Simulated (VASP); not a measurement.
# B2C3 (P1) in VASP: relaxation of cell and atoms with PBE

Aim: the relaxation of cell and atoms of B2C3 with PBE.

Program: VASP 6.6.1. These are calculated values, not measurements. Logs are shortened: lines on timing, memory, paths and dates and some standing lists are left out, and cuts for length are marked.

## (1) The cell of the first run

The typed cell holds 10 atoms: a = 2.608 Å, b = 2.579 Å, c = 10.920 Å, α = 91.84°, β = 89.60°, γ = 118.96°.

## (2) Relaxation of cell and atoms, PBE

INCAR

```
  PREC = Accurate
  ENCUT = 600
  EDIFF = 1E-7
  ISMEAR = 0
  SIGMA = 0.2
  LREAL = F
  LASPH = T
  NELM = 100
  ALGO = Normal
  ISIF = 3
  LWAVE = F
  LCHARG = F
  GGA = PE
  IBRION = 2
  NSW = 80
  EDIFFG = -0.025
```

KPOINTS

```
Automatic mesh
0
Gamma
  12 12 2
```

POSCAR

```
B2C3
1.0
    2.6081220811      0.0319498324      0.0095728302
   -1.2763916741      2.2409622142     -0.0425484876
    0.0384725924     -0.1752412266     10.9183793182
B C
4 6
Direct
    0.6782939992      0.3533780002      0.4161208472
    0.6321402917      0.3348943297      0.9142962056
    0.3369895367      0.6501211185      0.0845222800
    0.3238156617      0.6865400912      0.5763347747
    0.5730730127      0.3138408410      0.2688699293
    0.6723993118      0.2825885984      0.7720453962
    0.3462487846      0.6924543931      0.2170394458
    0.3670941280      0.6406721890      0.7392436830
    0.0367224100     -0.0470033252      0.5056596115
    0.0332228633      0.0925137640      0.0058678267
```

Potentials or basis: VASP PAW PBE potentials, release 64 (B, C).

Launch:

```sh
$ cat potpaw_PBE.64/B/POTCAR potpaw_PBE.64/C/POTCAR > POTCAR
$ mpirun -np 1 vasp_std > vasp.out
```

OUTCAR:

```text
PREC = Accurate
   ENCUT = 600
   EDIFF = 1E-7
   ISMEAR = 0
   LREAL = F
   LASPH = T
   NELM = 100
   ISIF = 3
   GGA = PE
   IBRION = 2
   NSW = 80
   EDIFFG = -0.025

 ion  position               nearest neighbor table
   1  0.678  0.353  0.416-   5 1.62   9 1.65   9 1.79   9 1.98
   2  0.632  0.335  0.914-   6 1.56  10 1.70  10 1.78  10 1.95
   3  0.337  0.650  0.085-   7 1.45  10 1.50  10 1.84  10 1.90
   4  0.324  0.687  0.576-   9 1.47   8 1.79   9 1.81   9 1.82
   5  0.573  0.314  0.269-   7 1.49   7 1.51   1 1.62   7 1.86
   6  0.672  0.283  0.772-   8 1.48   8 1.53   2 1.56   8 1.63
   7  0.346  0.692  0.217-   3 1.45   5 1.49   5 1.51   5 1.86
   8  0.367  0.641  0.739-   6 1.48   6 1.53   6 1.63   4 1.79
   9  0.037  0.953  0.506-   4 1.47   1 1.65   1 1.79   4 1.81   4 1.82   1 1.98
  10  0.033  0.093  0.006-   3 1.50   2 1.70   2 1.78   3 1.84   3 1.90   2 1.95

  LATTYP: Found a triclinic cell.
 ALAT       =     2.5793211752
 B/A-ratio  =     1.0112487581
 C/A-ratio  =     4.2336151955
 COS(alpha) =     0.0069959135
 COS(beta)  =     0.0321799950
 COS(gamma) =     0.4842334699

  Lattice vectors:

 A1 = (   1.2763916741,  -2.2409622142,   0.0425484876)
 A2 = (   2.6081220811,   0.0319498324,   0.0095728302)
 A3 = (   0.0384725924,  -0.1752412266,  10.9183793182)

Analysis of symmetry for initial positions (statically):
=====================================================================
 Subroutine PRICEL returns:
 Original cell was already a primitive cell.

 Routine SETGRP: Setting up the symmetry group for a
 triclinic supercell.

 Subroutine GETGRP returns: Found  1 space group operations
 (whereof  1 operations were pure point group operations)
 out of a pool of  2 trial point group operations.

The static configuration has the point symmetry C_1 .

Analysis of symmetry for dynamics (positions and initial velocities):
=====================================================================
 Subroutine PRICEL returns:
 Original cell was already a primitive cell.

 Routine SETGRP: Setting up the symmetry group for a
 triclinic supercell.

 Subroutine GETGRP returns: Found  1 space group operations
 (whereof  1 operations were pure point group operations)
 out of a pool of  2 trial point group operations.

The dynamic configuration has the point symmetry C_1 .

 Subroutine INISYM returns: Found  1 space group operations
 (whereof  1 operations are pure point group operations),
 and found     1 'primitive' translations

----------------------------------------------------------------------------------------

                                     Primitive cell
[... 126 lines left out ...]
     AMIX     =   0.40;   BMIX     =  1.00
     AMIX_MAG =   1.60;   BMIX_MAG =  1.00
  volume/ion in A,a.u.               =       6.42        43.35
  Fermi-wavevector in a.u.,A,eV,Ry     =   1.349698  2.550559 24.785516  1.821684
  Thomas-Fermi vector in A             =   2.477263
   LORBIT       =      0    0 simple, 1 ext, 2 COOP (PROOUT), +10 PAW based schemes
   GGA     = PE    functional components
   LHFCALC =     F    Hartree Fock is set to
   AEXX    =    0.0000 exact exchange contribution
   IVDW    =     0    specifies the selected vdW correction
   LEPSILON=     F    determine dielectric tensor
   LRPA    =     F    only Hartree local field effects (RPA)
 conjugate gradient relaxation of ions
 non-spin polarized calculation
 Gauss-broadening in eV      SIGMA  =   0.20
  energy-cutoff  :      600.00
  volume of cell :       64.24
 maximum number of plane-waves:      2168
 NGX is ok and might be reduce to    24

--------------------------------------- Ionic step        1  -------------------------------------------

 number of electron      36.0000000 magnetization

 Free energy of the ion-electron system (eV)
  ---------------------------------------------------
  ext. energy  EPLUGINS =         0.00000000
  ---------------------------------------------------
  free energy    TOTEN  =       -75.25935042 eV

  energy without entropy =      -75.24166321  energy(sigma->0) =      -75.25050682

------------------------ aborting loop because EDIFF is reached ----------------------------------------

  FORCE on cell =-STRESS in cart. coord.  units (eV):
  Direction    XX          YY          ZZ          XY          YZ          ZX
  --------------------------------------------------------------------------------------
  -------------------------------------------------------------------------------------
  Total        2.9061407      3.5608113     -3.1549830     -4.2068770      3.6753433      4.1080002
  in kB       72.4785995     88.8059627    -78.6846807   -104.9187184     91.6623679    102.4527507
  external PRESSURE =      27.5332938 kB  Pullay stress =       0.0000000 kB
[... 113 lines left out ...]
  FREE ENERGIE OF THE ION-ELECTRON SYSTEM (eV)
  ---------------------------------------------------
  free  energy   TOTEN  =       -77.7600070511 eV

  energy  without entropy=      -77.7542234184  energy(sigma->0) =      -77.75711523

 E-fermi :   9.6742     XC(G=0): -12.6235

 val. band max:        9.6518343478   @ k =   0.0833   0.0000   0.0000
 cond. band min:       9.6832101876   @ k =   0.4167   0.5000   0.0000
 fundamental gap:      0.0313758398
 Fermi energy:         9.6742129951

 k-point     1 :       0.0000    0.0000    0.0000
  band No.  band energies     occupation
      1     -11.1265      2.00000
      2     -10.3886      2.00000
      3      -9.7500      2.00000
      4      -8.5453      2.00000
      5      -3.9535      2.00000
      6      -1.1573      2.00000
[... 637 lines left out ...]
     23      14.6758      0.00000
     24      15.5295      0.00000

 [... further k-points ...]

[... ionic steps 4 to 21 ...]

--------------------------------------- Ionic step       22  -------------------------------------------

 number of electron      35.9999998 magnetization

------------------------ aborting loop because EDIFF is reached ----------------------------------------
[... 83 lines left out ...]
--------------------------------------- Ionic step       24  -------------------------------------------

 number of electron      35.9999998 magnetization

 Free energy of the ion-electron system (eV)
  ---------------------------------------------------
  ext. energy  EPLUGINS =         0.00000000
  ---------------------------------------------------
  free energy    TOTEN  =       -78.53822432 eV

  energy without entropy =      -78.53666670  energy(sigma->0) =      -78.53744551

 E-fermi :  10.2253     XC(G=0): -12.6929

 val. band max:        9.8988431560   @ k =   0.0833   0.0000   0.0000
 cond. band min:      10.2323107883   @ k =   0.0000   0.0000   0.0000
 fundamental gap:      0.3334676322
 Fermi energy:        10.2252514096

 k-point     1 :       0.0000    0.0000    0.0000
  band No.  band energies     occupation
      1     -11.0226      2.00000
      2     -10.4215      2.00000
      3      -9.7010      2.00000
      4      -8.4792      2.00000
      5      -3.8728      2.00000
      6      -1.0338      2.00000
[... 676 lines left out ...]
  FREE ENERGIE OF THE ION-ELECTRON SYSTEM (eV)
  ---------------------------------------------------
  free  energy   TOTEN  =       -78.5382243160 eV

  energy  without entropy=      -78.5366666978  energy(sigma->0) =      -78.53744551

 reached required accuracy - stopping structural energy minimisation
```

OSZICAR:

```text
N       E                     dE             d eps       ncg     rms          rms(c)
DAV:   1     0.115158895026E+03    0.11516E+03   -0.20033E+04  7104   0.159E+03
DAV:   2    -0.714386646821E+02   -0.18660E+03   -0.17998E+03  9400   0.274E+02
[... 205 lines left out ...]
  23 F= -.78538121E+02 E0= -.78537339E+02  d E =-.422190E-03
       N       E                     dE             d eps       ncg     rms          rms(c)
DAV:   1    -0.785382415378E+02   -0.12100E-03   -0.18140E-02  7264   0.931E-01    0.379E-02
DAV:   2    -0.785382374942E+02    0.40435E-05   -0.31338E-04  9696   0.116E-01    0.233E-02
DAV:   3    -0.785382241495E+02    0.13345E-04   -0.26664E-05  8992   0.369E-02    0.443E-03
DAV:   4    -0.785382243547E+02   -0.20524E-06   -0.40934E-06  9432   0.121E-02    0.203E-03
DAV:   5    -0.785382243160E+02    0.38757E-07   -0.12466E-07  6280   0.254E-03
  24 F= -.78538224E+02 E0= -.78537446E+02  d E =-.103760E-03
```

CONTCAR:

```text
B2C3
   1.00000000000000
     2.6026775609831869    0.0002708125989998   -0.0011098405385444
    -1.3017547505857359    2.2537678068490097    0.0007006270904504
     0.0048551273763806   -0.0008490610434478   10.4586810004087969
  B               C
     4     6
Direct
     0.6660723407351442    0.3339702236577896    0.4262661829469282
     0.6667828685633386    0.3329006460777501    0.9262834773679141
     0.3335079159351921    0.6668955137350127    0.0737044424727305
     0.3336904768699068    0.6666230539824344    0.5737274108018260
     0.6661823671741026    0.3338545440112690    0.2743986387293220
     0.6668475415417709    0.3326041924648830    0.7744918058622293
     0.3329068208109345    0.6672072170242559    0.2255724750131520
     0.3336548459618029    0.6660502996751987    0.7256047375086667
     0.0001856238604137    0.9999916182404939    0.4999675092801752
     0.0001691982473954    0.9999026910309179    0.9999833200170560

  0.00000000E+00  0.00000000E+00  0.00000000E+00
  0.00000000E+00  0.00000000E+00  0.00000000E+00
  0.00000000E+00  0.00000000E+00  0.00000000E+00
  0.00000000E+00  0.00000000E+00  0.00000000E+00
  0.00000000E+00  0.00000000E+00  0.00000000E+00
  0.00000000E+00  0.00000000E+00  0.00000000E+00
  0.00000000E+00  0.00000000E+00  0.00000000E+00
  0.00000000E+00  0.00000000E+00  0.00000000E+00
  0.00000000E+00  0.00000000E+00  0.00000000E+00
  0.00000000E+00  0.00000000E+00  0.00000000E+00
```

Run time: 84 min. Hardware: 1 thread of Intel Xeon 8259CL, shared host; peak memory 0.38 GiB.

Results:

| Quantity | Value |
| --- | --- |
| Free energy | -78.5382 eV |
| Relaxed volume | 6.14 Å³/atom |
| Relaxed cell | a = 2.603 Å, b = 2.603 Å, c = 10.459 Å, α = 90.00°, β = 90.00°, γ = 120.00° |
| Space group after relaxing (to 0.1 Å) | P-3m1 (No. 164) |
| Energy gained by relaxing | 327.9 meV/atom |
| Ionic steps | 24 |
| Pressure after relaxing | 0.0 GPa |
| Largest force after relaxing | 0.024 eV/Å |
| Band gap on the k mesh | 0.13 eV (least direct gap 1.64 eV) |

Forces on the atoms (eV/Å):
```
B    0.019 -0.008 -0.001
B    0.001  0.004  0.009
B   -0.004 -0.003  0.002
B   -0.007 -0.002 -0.001
C    0.009  0.000  0.010
C    0.002  0.013 -0.021
C    0.005 -0.006 -0.010
C   -0.009 -0.002  0.001
C   -0.011  0.004  0.008
C   -0.004  0.000  0.004
```

The path:
```csv
step,energy change (eV),largest force (eV/Å),pressure (GPa),volume (Å³)
1,0.0000,5.8377,2.75,64.24
2,-1.0635,8.2974,-9.59,65.18
3,-2.5007,2.4199,-12.77,64.78
4,-2.7786,3.9866,6.80,60.62
5,-3.0208,1.5069,-2.87,62.25
6,-3.1280,1.3083,3.23,60.95
7,-3.1517,0.7606,1.10,61.33
8,-3.2069,0.6042,0.87,61.30
9,-3.2081,0.6592,0.88,61.29
10,-3.2387,0.3702,-0.42,61.49
11,-3.2390,0.3527,-0.34,61.47
12,-3.2588,0.2826,-0.51,61.47
13,-3.2598,0.3160,-0.53,61.47
14,-3.2700,0.2049,0.21,61.32
15,-3.2701,0.2323,0.31,61.31
16,-3.2748,0.1803,0.11,61.33
17,-3.2748,0.2053,0.09,61.33
18,-3.2771,0.1450,-0.12,61.38
19,-3.2772,0.1021,-0.09,61.37
20,-3.2783,0.0632,-0.06,61.36
21,-3.2783,0.0704,-0.06,61.36
22,-3.2788,0.0284,0.05,61.34
23,-3.2788,0.0297,0.05,61.34
24,-3.2789,0.0245,-0.01,61.35
```

Final structure:
```cif
data_structure
_symmetry_space_group_name_H-M 'P 1'
_symmetry_Int_Tables_number 1
_cell_length_a 2.6027
_cell_length_b 2.6027
_cell_length_c 10.4587
_cell_angle_alpha 90.002
_cell_angle_beta 89.998
_cell_angle_gamma 120.004
_cell_volume 61.35
loop_
_atom_site_label
_atom_site_type_symbol
_atom_site_fract_x
_atom_site_fract_y
_atom_site_fract_z
_atom_site_occupancy
B1 B 0.66607 0.33397 0.42627 1
B2 B 0.66678 0.33290 0.92628 1
B3 B 0.33351 0.66690 0.07370 1
B4 B 0.33369 0.66662 0.57373 1
C1 C 0.66618 0.33385 0.27440 1
C2 C 0.66685 0.33260 0.77449 1
C3 C 0.33291 0.66721 0.22557 1
C4 C 0.33365 0.66605 0.72560 1
C5 C 0.00019 0.99999 0.49997 1
C6 C 0.00017 0.99990 0.99998 1
```

Levels at points of the mesh, in eV from the valence-band top:
```csv
k point,band 14,band 15,band 16,band 17,band 18,band 19,band 20,band 21,band 22,band 23
"(0.00, 0.00, 0.00)",-2.70,-2.69,-2.17,-2.17,0.00,1.64,1.65,2.60,2.61,5.12
"(0.50, 0.00, 0.00)",-6.15,-5.85,-5.47,-5.10,-3.25,0.14,1.87,2.31,2.98,3.12
"(0.00, 0.50, 0.00)",-6.15,-5.85,-5.47,-5.10,-3.25,0.13,1.87,2.31,2.98,3.12
"(0.50, 0.50, 0.00)",-6.15,-5.85,-5.47,-5.10,-3.25,0.13,1.87,2.32,2.98,3.12
"(0.00, 0.00, 0.50)",-2.40,-2.39,-2.38,-1.39,-1.38,2.07,2.07,2.08,2.08,5.68
"(0.50, 0.00, 0.50)",-6.94,-5.43,-5.43,-4.03,-4.03,1.16,1.17,2.33,2.34,3.65
"(0.00, 0.50, 0.50)",-6.94,-5.43,-5.43,-4.03,-4.02,1.16,1.17,2.33,2.34,3.65
"(0.50, 0.50, 0.50)",-6.94,-5.43,-5.43,-4.03,-4.02,1.15,1.18,2.34,2.34,3.65
```

The gap in the log of VASP goes by the Fermi energy; the results here count the filled bands.